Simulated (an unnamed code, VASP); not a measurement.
One calculation of ZrS2, two programs

```
CELL_PARAMETERS angstrom
3.61118 0.00000 0.00000
-1.80559 3.12738 0.00000
0.00000 0.00000 5.57303
ATOMIC_POSITIONS crystal
Zr 0.00000 0.00000 0.00000
S 0.66667 0.33333 0.73668
S 0.33333 0.66667 0.26332
```

Alike in both runs: functional revPBE; dispersion D3(BJ); k mesh 12 × 12 × 4; occupations fermi-dirac, width 0.01 eV; no spin polarisation.

The unnamed code relaxed the structure, and its values are those at the end. VASP's run is a single point on that final structure, the one shown.

|  | VASP | unnamed code |
| --- | --- | --- |
| version | VASP 6.6.1 | unnamed code |
| potentials or method | VASP PAW PBE potentials, release 64 (Zr_sv, S), cutoff 500 eV | plane waves, PAW |
| valence electrons in the cell | 24 | 24 |

|  | VASP | unnamed code | unnamed code less VASP |
| --- | --- | --- | --- |
| pressure (GPa) | -0.1 | 0.0 | +0.06 |

VASP's potentials were made for PBE, not for revPBE.
